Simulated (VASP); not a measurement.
Here is a VASP 6.6.1 calculation.

Contents of INCAR:

```
SYSTEM = Mg
  ALGO = Normal
  EDIFF = 1E-6
  ENCUT = 520
  ISIF = 2
  ISMEAR = -1
  LASPH = .TRUE.
  LCHARG = .FALSE.
  LREAL = .FALSE.
  LWAVE = .FALSE.
  NBANDS = 12
  NELM = 100
  PREC = Accurate
  SIGMA = 0.1
```

The input KPOINTS:

```
k-points
0
G
  13 13 4
  0 0 0
```

File POSCAR:

```
Mg
1.0
    3.1337373776      0.0000000000      0.0000000000
   -1.5668686888      2.7138961778      0.0000000000
    0.0000000000      0.0000000000     10.1916561752
Mg
4
Direct
    0.0000000000      1.0000000000      0.0000000000
    1.0000000000      1.0000000000      0.5000000000
    0.3333333333      0.6666666667      0.2500000000
    0.6666666667      0.3333333333      0.7500000000
```

Potentials or basis: VASP PAW LDA potentials, release 64 (Mg).

Run with:

```console
$ cat potpaw_LDA.64/Mg/POTCAR > POTCAR
$ mpirun -np 1 vasp_std > vasp.out
```

(1) Predict the band gap on the k mesh.

(2) Predict the pressure.

Results:

(1) zero (bands 4 and 5 overlap by 2.49 eV).

(2) -0.2 GPa.

Timing: the LDA single point behind this (4 atoms in its input) took 18 s of wall time on one MPI rank of Intel Xeon 8481C. The host was shared, so the time is rough.
